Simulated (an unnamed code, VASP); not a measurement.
Two plane-wave programs on NaCl

File POSCAR:

```
NaCl
1.0
    3.9308113223      0.0000000000      0.0000000000
   -1.9654056612      3.4041824626      0.0000000000
    0.0000000000      0.0000000000      6.8035219041
Na Cl
2 2
Direct
    0.0000000000      0.0000000000      0.0000000000
    0.0000000000      0.0000000000      0.5000000000
    0.3333333333      0.6666666667      0.2500000000
    0.6666666667      0.3333333333      0.7500000000
```

Contents of INCAR.step1:

```
SYSTEM = NaCl
PREC = Accurate ; ENCUT = 520
ISMEAR = 0 ; SIGMA = 0.01
LREAL = .False. ; LASPH = .True.
NELM = 80 ; NBANDS = 22
GGA = PE ; ALGO = Normal
EDIFF = 1E-4 ; LWAVE = .True.
LCHARG = .False.
```

The input INCAR.step2:

```
SYSTEM = NaCl
PREC = Accurate ; ENCUT = 520
EDIFF = 1E-6 ; ISMEAR = 0
SIGMA = 0.01 ; LREAL = .False.
LASPH = .True. ; NELM = 80
ALGO = Normal ; ISIF = 2
LWAVE = .False. ; LCHARG = .False.
METAGGA = R2SCAN ; LMIXTAU = .True.
NBANDS = 22 ; ISTART = 1
```

Contents of KPOINTS:

```
Automatic mesh
0
Gamma
  6 6 4
  0 0 0
```

Input for the unnamed code:

```yaml
crystal:
  lattice:
    - [3.9308113223, 0.0, 0.0]
    - [-1.9654056612, 3.4041824626, 0.0]
    - [0.0, 0.0, 6.8035219041]
  atoms:
    - { symbol: Na, position: [0.0, 0.0, 0.0] }
    - { symbol: Na, position: [0.0, 0.0, 0.5] }
    - { symbol: Cl, position: [0.3333333333, 0.6666666667, 0.25] }
    - { symbol: Cl, position: [0.6666666667, 0.3333333333, 0.75] }
kpoints:
  mp_grid: { grid: [6, 6, 4] }
hamiltonian:
  xc: r2scan
scf:
  occupations: { method: fixed }
  n_extra_bands: 5
output:
  forces: true
  stress: true
  eigenvalues: true
```

Alike in both runs: task single point; functional r2SCAN; k mesh 6 × 6 × 4; no spin polarisation.

|  | VASP | unnamed code |
| --- | --- | --- |
| version | VASP 6.6.1 | unnamed code |
| potentials or method | VASP PAW PBE potentials, release 64 (Na_pv, Cl) | plane waves, PAW |
| plane-wave cutoff (eV) | 520 | 500 |
| occupations | gaussian, width 0.01 eV | fixed |
| valence electrons in the cell | 28 | 32 |

VASP gave:

| Quantity | Value |
| --- | --- |
| gap on the k mesh at the Fermi level (eV) | 5.77 |
| pressure (GPa) | -0.9 |
| traceless stress, the component that is largest in VASP (GPa) | -0.13 |

Problem. Estimate the unnamed code's values.

Solution. gap on the k mesh at the Fermi level (eV): 5.74; pressure (GPa): -0.7; traceless stress, the component that is largest in VASP (GPa): -0.03.

VASP's potentials were made for PBE, not for r2SCAN. VASP's potentials hold 28 valence electrons a cell and the unnamed code's 32, so a difference there can come from the potentials and not from the codes.

How long it took:

- unnamed code: 2.8 s of wall time on 2 threads of an Arm Neoverse V2, started by `dft run input.yaml --threads 2 --pin off --max-ram 2764MiB --backend cpu --events-out ev --progress --plain --runs-dir out`.

Each run was timed once on a shared host, so it is rough. A time includes anything else that the run computed. The unnamed code was a development build. These times show the scale of the cost.
